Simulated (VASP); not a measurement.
# AgI (P6_3mc) in VASP: notebook, part 2 of 2

VASP 6.6.1.

## 6. Single point, LDA (32.93 Å³/atom)

This run uses another cell than the first one, of 32.93 Å³/atom.

The input, INCAR:

```
SYSTEM = AgI
PREC = Accurate
ENCUT = 500
EDIFF = 1E-6
ISMEAR = -1
SIGMA = 0.05
LREAL = .False.
LASPH = .True.
NELM = 120
ALGO = Normal
ISIF = 2
LWAVE = .False.
LCHARG = .False.
NBANDS = 26
GGA_COMPAT = .False.
```

The input, KPOINTS:

```
Automatic mesh
0
Gamma
  7 7 4
  0 0 0
```

The input, POSCAR:

```
AgI
1.0
    4.5279653685      0.0000000000      0.0000000000
   -2.2639826842      3.9213330366      0.0000000000
    0.0000000000      0.0000000000      7.4183659196
I Ag
2 2
Direct
    0.3333333333      0.6666666667      0.5000000000
    0.6666666667      0.3333333333      0.0000000000
    0.3333333333      0.6666666667      0.1300000000
    0.6666666667      0.3333333333      0.6300000000
```

Potentials or basis: VASP PAW LDA potentials, release 64 (I, Ag).

Started as:

```console
$ cat potpaw_LDA.64/I/POTCAR potpaw_LDA.64/Ag/POTCAR > POTCAR
$ mpirun -np 1 vasp_std > vasp.out
```

OUTCAR:

```text
SYSTEM = AgI
   PREC = Accurate
   ENCUT = 500
   EDIFF = 1E-6
   ISMEAR = -1
   LREAL = .False.
   LASPH = .True.
   NELM = 120
   ISIF = 2

 ion  position               nearest neighbor table
   1  0.333  0.667  0.500-   3 2.74   4 2.79   4 2.79   4 2.79
   2  0.667  0.333  0.000-   4 2.74   3 2.79   3 2.79   3 2.79
   3  0.333  0.667  0.130-   1 2.74   2 2.79   2 2.79   2 2.79
   4  0.667  0.333  0.630-   2 2.74   1 2.79   1 2.79   1 2.79

  LATTYP: Found a hexagonal cell.
 ALAT       =     4.5279653685
 C/A-ratio  =     1.6383442266

  Lattice vectors:

 A1 = (   4.5279653685,   0.0000000000,   0.0000000000)
 A2 = (  -2.2639826842,   3.9213330366,   0.0000000000)
 A3 = (   0.0000000000,   0.0000000000,   7.4183659196)

Analysis of symmetry for initial positions (statically):
=====================================================================
 Subroutine PRICEL returns:
 Original cell was already a primitive cell.

 Routine SETGRP: Setting up the symmetry group for a
 hexagonal supercell.

 Subroutine GETGRP returns: Found 12 space group operations
 (whereof  6 operations were pure point group operations)
 out of a pool of 24 trial point group operations.

The static configuration has the point symmetry C_3v.
 The point group associated with its full space group is C_6v.

Analysis of symmetry for dynamics (positions and initial velocities):
=====================================================================
 Subroutine PRICEL returns:
 Original cell was already a primitive cell.

 Routine SETGRP: Setting up the symmetry group for a
 hexagonal supercell.

 Subroutine GETGRP returns: Found 12 space group operations
 (whereof  6 operations were pure point group operations)
 out of a pool of 24 trial point group operations.

The dynamic configuration has the point symmetry C_3v.
 The point group associated with its full space group is C_6v.

 Subroutine INISYM returns: Found 12 space group operations
 (whereof  6 operations are pure point group operations),
 and found     1 'primitive' translations

----------------------------------------------------------------------------------------

                                     Primitive cell

  volume of cell :     131.7180

  direct lattice vectors                    reciprocal lattice vectors
     4.527965369  0.000000000  0.000000000     0.220849746  0.127507660  0.000000000
    -2.263982684  3.921333037  0.000000000     0.000000000  0.255015320  0.000000000
     0.000000000  0.000000000  7.418365920     0.000000000  0.000000000  0.134800576

  length of vectors
     4.527965369  4.527965368  7.418365920     0.255015320  0.255015320  0.134800576

  position of ions in fractional coordinates (direct lattice)
     0.333333333  0.666666667  0.500000000
     0.666666667  0.333333333  0.000000000
     0.333333333  0.666666667  0.130000000
     0.666666667  0.333333333  0.630000000

  ion indices of the primitive-cell ions
   primitive index   ion index
                 1           1
                 2           2
                 3           3
                 4           4

----------------------------------------------------------------------------------------

 KPOINTS: Automatic mesh

Automatic generation of k-mesh.
 Grid dimensions read from file:
 generate k-points for:    7    7    4

 Generating k-lattice:

  Cartesian coordinates                     Fractional coordinates (reciprocal lattice)
     0.031549964  0.018215380  0.000000000     0.142857143  0.000000000  0.000000000
     0.000000000  0.036430760  0.000000000     0.000000000  0.142857143  0.000000000
     0.000000000  0.000000000  0.033700144     0.000000000  0.000000000  0.250000000

  Length of vectors
     0.036430760  0.036430760  0.033700144

  Shift w.r.t. Gamma in fractional coordinates (k-lattice)
     0.000000000  0.000000000  0.000000000

 Subroutine IBZKPT returns following result:
 ===========================================

 Found     24 irreducible k-points:

 Following reciprocal coordinates:
            Coordinates               Weight
  0.000000  0.000000  0.000000      1.000000
  0.142857  0.000000  0.000000      6.000000
  0.285714  0.000000  0.000000      6.000000
  0.428571  0.000000  0.000000      6.000000
  0.142857  0.142857  0.000000      6.000000
  0.285714  0.142857  0.000000     12.000000
[... 16 lines left out ...]
  0.428571  0.142857  0.500000      6.000000
  0.285714  0.285714  0.500000      6.000000
   k-points           NKPTS =     24   k-points in BZ     NKDIM =     24   number of bands    NBANDS=     26
   number of dos      NEDOS =    301   number of ions     NIONS =      4
   total plane-waves  NPLWV =  69984
   dimension x,y,z NGX =    36 NGY =   36 NGZ =   54
   dimension x,y,z NGXF=    72 NGYF=   72 NGZF=  108
   ions per type =               2   2
   NGX,Y,Z   is equivalent  to a cutoff of  13.22, 13.22, 12.10 a.u.
   NGXF,Y,Z  is equivalent  to a cutoff of  26.44, 26.44, 24.20 a.u.
 SYSTEM =  AgI
   PREC   = accura    normal or accurate (medium, high low for compatibility)
   ISTART =      0    job   : 0-new  1-cont  2-samecut
   ICHARG =      2    charge: 1-file 2-atom 10-const
   ISPIN  =      1    spin polarized calculation?
   LNONCOLLINEAR =      F non collinear calculations
   LSORBIT =      F    spin-orbit coupling
   LASPH  =      T    aspherical Exc in radial PAW
   ENCUT  =  500.0 eV  36.75 Ry    6.06 a.u.   8.26  8.26 13.53*2*pi/ulx,y,z
   NELM   =    120;   NELMIN=  2; NELMDL= -5     # of ELM steps
   EDIFF  = 0.1E-05   stopping-criterion for ELM
   LREAL  =      F    real-space projection
   EDIFFG = 0.1E-04   stopping-criterion for IOM
   NSW    =      0    number of steps for IOM
   IBRION =     -1    ionic relax: 0-MD 1-quasi-New 2-CG
   NFREE  =      0    steps in history (QN), initial steepest desc. (CG)
   ISIF   =      2    stress and relaxation
   ISYM   =      2    0-nonsym 1-usesym 2-fastsym
   POTIM  = 0.5000    time-step for ionic-motion
   TEBEG  =    0.0;   TEEND  =   0.0 temperature during run
   PSTRESS=    0.0 pullay stress
   NELECT =      36.0000    total number of electrons
   NUPDOWN=      -1.0000    fix difference up-down
   EMIN   =  10.00;   EMAX   =-10.00  energy-range for DOS
   EFERMI =   0.00;   METHOD = LEGACY
   ISMEAR =    -1;   SIGMA  =   0.05  broadening in eV -4-tet -1-fermi 0-gaus
   EFERMI_NEDOS =   21; number of points for ismear=-14 and -15
   IALGO  =     38    algorithm
   IMIX   =      4    mixing-type and parameters
     AMIX     =   0.40;   BMIX     =  1.00
     AMIX_MAG =   1.60;   BMIX_MAG =  1.00
  volume/ion in A,a.u.               =      32.93       222.22
  Fermi-wavevector in a.u.,A,eV,Ry     =   1.062414  2.007672 15.357229  1.128724
  Thomas-Fermi vector in A             =   2.197864
   LORBIT       =      0    0 simple, 1 ext, 2 COOP (PROOUT), +10 PAW based schemes
   GGA     = CA    functional components
   LHFCALC =     F    Hartree Fock is set to
   AEXX    =    0.0000 exact exchange contribution
   IVDW    =     0    specifies the selected vdW correction
   LEPSILON=     F    determine dielectric tensor
   LRPA    =     F    only Hartree local field effects (RPA)
 non-spin polarized calculation
  energy-cutoff  :      500.00
  volume of cell :      131.72
 maximum number of plane-waves:      3358
 NGX is ok and might be reduce to    36
   NGX = 17   NGY = 17   NGZ = 27

 number of electron      36.0000003 magnetization

 Free energy of the ion-electron system (eV)
  ---------------------------------------------------
  ext. energy  EPLUGINS =         0.00000000
  ---------------------------------------------------
  free energy    TOTEN  =       -12.23028315 eV

  energy without entropy =      -12.23028286  energy(sigma->0) =      -12.23028300

 E-fermi :   3.9468     XC(G=0):  -9.0248

 val. band max:        3.3518538882   @ k =   0.0000   0.0000   0.0000
 cond. band min:       4.4819303982   @ k =   0.0000   0.0000   0.0000
 fundamental gap:      1.1300765100
 Fermi energy:         3.9467849649

 k-point     1 :       0.0000    0.0000    0.0000
  band No.  band energies     occupation
      1      -9.7235      2.00000
      2      -9.3900      2.00000
      3      -1.1755      2.00000
      4      -1.1471      2.00000
      5      -1.0942      2.00000
      6      -1.0942      2.00000
[... 685 lines left out ...]
     25      10.8195      0.00000
     26      10.8195      0.00000

------------------------ aborting loop because EDIFF is reached ----------------------------------------

  FORCE on cell =-STRESS in cart. coord.  units (eV):
  Direction    XX          YY          ZZ          XY          YZ          ZX
  --------------------------------------------------------------------------------------
  -------------------------------------------------------------------------------------
  Total       -1.0663144     -1.0663144     -0.5917785     -0.0000000      0.0000000      0.0000000
  in kB      -12.9703228    -12.9703228     -7.1982124     -0.0000000      0.0000000      0.0000000
  external PRESSURE =     -11.0462860 kB  Pullay stress =       0.0000000 kB

 VOLUME and BASIS-vectors are now :
 -----------------------------------------------------------------------------
  energy-cutoff  :      500.00
  volume of cell :      131.72
      direct lattice vectors                 reciprocal lattice vectors
     4.527965369  0.000000000  0.000000000     0.220849746  0.127507660  0.000000000
    -2.263982684  3.921333037  0.000000000     0.000000000  0.255015320  0.000000000
     0.000000000  0.000000000  7.418365920     0.000000000  0.000000000  0.134800576

 POSITION                                       TOTAL-FORCE (eV/Angst)
 -----------------------------------------------------------------------------------
     -0.00000      2.61422      3.70918         0.000000      0.000000      0.090660
      2.26398      1.30711      0.00000        -0.000000     -0.000000      0.090660
     -0.00000      2.61422      0.96439         0.000000      0.000000     -0.090660
      2.26398      1.30711      4.67357        -0.000000     -0.000000     -0.090660
 -----------------------------------------------------------------------------------
    total drift:                               -0.000000     -0.000000      0.000657

  FREE ENERGIE OF THE ION-ELECTRON SYSTEM (eV)
  ---------------------------------------------------
  free  energy   TOTEN  =       -12.2302831506 eV

  energy  without entropy=      -12.2302828577  energy(sigma->0) =      -12.23028300
```

stdout:

```text
POSCAR found type information on POSCAR I Ag
 POSCAR found :  2 types and       4 ions
 scaLAPACK will be used
 LDA part: xc-table for (Slater(with rela. corr.)+CA(PZ))
 , standard interpolation
 POSCAR, INCAR and KPOINTS ok, starting setup
 FFT: planning ... GRIDC
 FFT: planning ... GRID_SOFT
 FFT: planning ... GRID
 WAVECAR not read
 entering main loop
```

Wall time 1.9 min (1 thread of Intel Xeon 8259CL, shared host); peak memory 0.24 GiB.

Results:

* Free energy: -12.2303 eV
* Pressure: -1.1 GPa
* Largest force: 0.091 eV/Å
* Band gap on the k mesh: 1.13 eV

Forces on the atoms (eV/Å):
```
I    0.000  0.000  0.091
I    0.000  0.000  0.091
Ag   0.000  0.000 -0.091
Ag   0.000  0.000 -0.091
```

Levels at points of the mesh, in eV from the valence-band top:
| k point | band 16 | band 17 | band 18 | band 19 | band 20 | band 21 |
| --- | --- | --- | --- | --- | --- | --- |
| (0.00, 0.00, 0.00) | -0.05 | 0.00 | 0.00 | 1.13 | 2.48 | 5.58 |
| (0.00, 0.00, 0.50) | -0.43 | -0.43 | -0.43 | 2.50 | 2.50 | 5.49 |

Caveat: spin-orbit coupling is left out, which moves the levels of the heavy elements.

## 7. Summary

| level | potentials or basis | cell | gap on the mesh (eV) | pressure (GPa) | largest force (eV/Å) |
| --- | --- | --- | --- | --- | --- |
| PBEsol | VASP PAW PBE potentials, release 64 (I, Ag) | a = 4.590, b = 4.590, c = 7.520 Å, angles 90.0, 90.0, 120.0°, 4 atoms | 1.24 | -0.7 | 0.08 |
| PBEsol | VASP PAW PBE potentials, release 64 (I, Ag) | a = 4.620, b = 4.620, c = 7.570 Å, angles 90.0, 90.0, 120.0°, 4 atoms | 1.24 | -1.3 | 0.07 |
| PBEsol | VASP PAW PBE potentials, release 64 (I, Ag) | a = 4.680, b = 4.680, c = 7.667 Å, angles 90.0, 90.0, 120.0°, 4 atoms | 1.24 | -2.2 | 0.06 |
| LDA | VASP PAW LDA potentials, release 64 (I, Ag) | a = 4.496, b = 4.496, c = 7.366 Å, angles 90.0, 90.0, 120.0°, 4 atoms | 1.13 | -0.3 | 0.10 |
| LDA | VASP PAW LDA potentials, release 64 (I, Ag) | a = 4.528, b = 4.528, c = 7.418 Å, angles 90.0, 90.0, 120.0°, 4 atoms | 1.13 | -1.1 | 0.09 |

Alike in all rows: task single point; no spin polarisation; k mesh 7 × 7 × 4; cutoff (eV) 500; smearing fermi-dirac 0.05 eV.

Caveats: spin-orbit coupling is left out, which moves the levels of the heavy elements; the PAW data sets were made with another functional, which shifts forces and pressure a little (at least some runs).

Total energies depend on the potentials used, so only differences within one code and one set of settings carry meaning.
